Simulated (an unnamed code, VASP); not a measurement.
## TaCl3F in VASP and in the unnamed code

```
Ta Cl F
1.0
     6.08217   -3.38265   -0.00260
     6.08217    3.38265   -0.00260
    -5.53987    0.00000    6.28227
Ta Cl F
2 6 2
Direct
  0.21578 0.77798 0.99686
  0.77798 0.21578 0.99686
  0.99583 0.49849 0.71406
  0.49849 0.99583 0.71406
  0.02915 0.02915 0.79995
  0.96594 0.96594 0.19549
  0.48091 0.48091 0.17949
  0.53589 0.53589 0.84015
  0.42527 0.97677 0.22554
  0.97677 0.42527 0.22554
```

Alike in both runs: functional PBE; k mesh 3 × 3 × 2; occupations gaussian, width 0.15 eV; no spin polarisation.

The unnamed code relaxed the structure, and its values are those at the end. VASP's run is a single point on that final structure, the one shown.

|  | VASP | unnamed code |
| --- | --- | --- |
| version | VASP 6.6.1 | unnamed code |
| potentials or method | VASP PAW PBE potentials, release 64 (Ta_pv, Cl, F) | scalar-relativistic, plane waves, PAW |
| plane-wave cutoff (eV) | 520 | 420 |
| valence electrons in the cell | 78 | 82 |

The unnamed code gave:

```
gap on the k mesh at the Fermi level (eV) : 1.55
least direct gap on the mesh (eV)         : 1.59
pressure (GPa)                            : 0.5
rms of the force components (eV/Å)        : 0.016
```

Q: Estimate VASP's values.

A: gap on the k mesh at the Fermi level (eV): 1.55; least direct gap on the mesh (eV): 1.58; pressure (GPa): 0.5; rms of the force components (eV/Å): 0.091.

VASP's potentials hold 78 valence electrons a cell and the unnamed code's 82, so a difference there can come from the potentials and not from the codes.

The k mesh is coarse, so the values compare programs but aren't converged. Spin-orbit coupling is off throughout.

Cost of the runs:

- unnamed code: 62 s of wall time on 1 thread of an Arm Neoverse V1, started by `dft run input.yaml --threads 1 --pin off --max-ram 2560MiB --backend cpu --events-out ev --progress --plain --runs-dir out`.

Each time is that of a single run on a host shared with other jobs, which can slow it. The unnamed code's time covers its whole relaxation, of 6 steps. The unnamed code was a development build. These times show the scale of the cost.
